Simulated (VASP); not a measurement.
Ba3Bi2, 5 atoms in the cell. Symmetry: P-3m1, No. 164, trigonal system. The conventional cell has a = 6.016 Å, b = 6.016 Å, c = 7.559 Å, α = 90.00°, β = 90.00°, γ = 120.00°. Within 4.7 Å of Ba (site symmetry 3m) lie 5 Bi at 3.55 to 3.91 Å and 6 Ba at 4.17 to 4.54 Å. Within 5.0 Å of Ba (site symmetry -3m) lie 6 Bi at 3.82 Å and 6 Ba at 4.17 Å. Within 4.8 Å of Bi (site symmetry 3m) lie 8 Ba at 3.55 to 3.91 Å and 3 Bi at 4.71 Å. The cell was generated, and may not be a known phase.

- Program: VASP 6.6.1
- Task: single point
- Functional: PBE
- Potentials or basis: VASP PAW PBE potentials, release 64 (Ba_sv, Bi_d)
- Cutoff: 520 eV
- k mesh: 6 × 6 × 6
- Occupations: gaussian, width 0.02 eV
- Spin: no spin polarisation
- Dipole correction: no
- Further INCAR settings: ALGO = Normal; EDIFF = 1e-06; NBANDS = 38

Potentials or basis: VASP PAW PBE potentials, release 64 (Ba_sv, Bi_d).

Run with:

```console
$ cat potpaw_PBE.64/Ba_sv/POTCAR potpaw_PBE.64/Bi_d/POTCAR > POTCAR
$ mpirun -np 1 vasp_std > vasp.out
```

Hardware: 1 thread of Intel Xeon 8259CL (shared host).

Q: Estimate the wall time of this run.

A: It took 10 min on 1 thread of Intel Xeon 8259CL (shared host), peak memory 0.5 GiB. Counts: scf iterations 15, k points 34.
